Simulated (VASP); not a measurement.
Here is a VASP 6.6.1 calculation.

File INCAR:

```
PREC = Accurate
ENCUT = 750
EDIFF = 1E-6
ISMEAR = 0
SIGMA = 0.01
LREAL = F
LASPH = T
NELM = 120
ALGO = Normal
ISIF = 2
LWAVE = F
LCHARG = F
NBANDS = 12
GGA_COMPAT = F
```

File KPOINTS:

```
Automatic mesh
0
Gamma
  6 6 4
```

Contents of POSCAR:

```
LiH
1.0
    3.2548234149      0.0000000000      0.0000000000
   -1.6274117074      2.8187597621      0.0000000000
    0.0000000000      0.0000000000      4.0690682547
Li H
2 2
Direct
    0.3333333333      0.6666666667      0.2500000000
    0.6666666667      0.3333333333      0.7500000000
    0.6666666667      0.3333333333      0.2500000000
    0.3333333333      0.6666666667      0.7500000000
```

Potentials or basis: VASP PAW LDA potentials, release 64 (Li_sv, H).

Command:

```bash
$ cat potpaw_LDA.64/Li_sv/POTCAR potpaw_LDA.64/H/POTCAR > POTCAR
$ mpirun -np 1 vasp_std > vasp.out
```

(1) What does it give for the band gap on the k mesh?

(2) What does it give for the pressure?

Answers

(1) 1.45 eV (least direct gap 2.67 eV).

(2) -2.2 GPa.

Run time: the LDA single point behind this (4 atoms in its input) took 5.8 s on one MPI rank of Intel Xeon 6975P-C (Granite Rapids). The host was shared with other jobs.
